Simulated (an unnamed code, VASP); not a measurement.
## KF in VASP and in the unnamed code

File INCAR:

```
SYSTEM = KF
ALGO = Normal ; EDIFF = 1E-6
ENCUT = 520 ; GGA = PE
ISIF = 2 ; ISMEAR = 0
LASPH = .True. ; LCHARG = .False.
LREAL = .False. ; LWAVE = .False.
NBANDS = 15 ; NELM = 60
PREC = Accurate ; SIGMA = 0.05
```

File KPOINTS:

```
k-points
0
Gamma
  8 8 8
  0 0 0
```

POSCAR

```
KF
1.0
    0.0000000000      2.7105354767      3.1171157982
    2.8054042184      0.0000000000      3.1171157982
    2.8054042184      2.7105354767      0.0000000000
K F
1 1
Direct
    0.0000000000      0.0000000000      0.0000000000
    0.5000000000      0.5000000000      0.5000000000
```

Input for the unnamed code:

```yaml
crystal:
  lattice:
    - [0.0, 2.7105354767, 3.1171157982]
    - [2.8054042184, 0.0, 3.1171157982]
    - [2.8054042184, 2.7105354767, 0.0]
  atoms:
    - { symbol: K, position: [0.0, 0.0, 0.0] }
    - { symbol: F, position: [0.5, 0.5, 0.5] }
basis:
  ecutwfc: 520.0
kpoints:
  mp_grid: { grid: [8, 8, 8] }
hamiltonian:
  xc: pbe
scf:
  occupations: { method: gaussian, width: 0.05 }
output:
  forces: true
  stress: true
  eigenvalues: true
```

Change from the starting cell: normal strain along x +0.0350, normal strain along z +0.1500.

Alike in both runs: task single point; functional PBE; k mesh 8 × 8 × 8; occupations gaussian, width 0.05 eV; no spin polarisation.

```csv
,VASP,unnamed code
version,VASP 6.6.1,unnamed code
potentials or method,"VASP PAW PBE potentials, release 64 (K_sv, F)","scalar-relativistic, plane waves, PAW"
plane-wave cutoff (eV),520,520
valence electrons in the cell,16,16
```

```tsv
	VASP	unnamed code	unnamed code less VASP
gap on the k mesh at the Fermi level (eV)	5.11	5.12	+0.012
least direct gap on the mesh (eV)	5.11	5.12	+0.012
pressure (GPa)	-2.8	-2.7	+0.05
traceless stress, the component that is largest in VASP (GPa)	0.81	0.76	-0.056
```

With one functional, cell and mesh, what is left measures potentials, basis and numerics.

Cost of the runs:

|  | VASP | unnamed code |
| --- | --- | --- |
| wall time | not given | 2 s |
| run on | 1 core | 1 thread |
| processor | Intel Xeon Platinum 8259CL (Skylake/Cascade Lake) | Intel Xeon 6975P-C (Granite Rapids) |
| launch command | `mpirun -np 1 vasp_std > vasp.out` | `dft run input.yaml --threads 1 --pin off --max-ram 2048MiB --backend cpu --events-out ev --progress --plain --runs-dir out` |

Each time is that of a single run on a shared host, so it is rough. A run may also have computed things that aren't shown. The unnamed code was a development build.
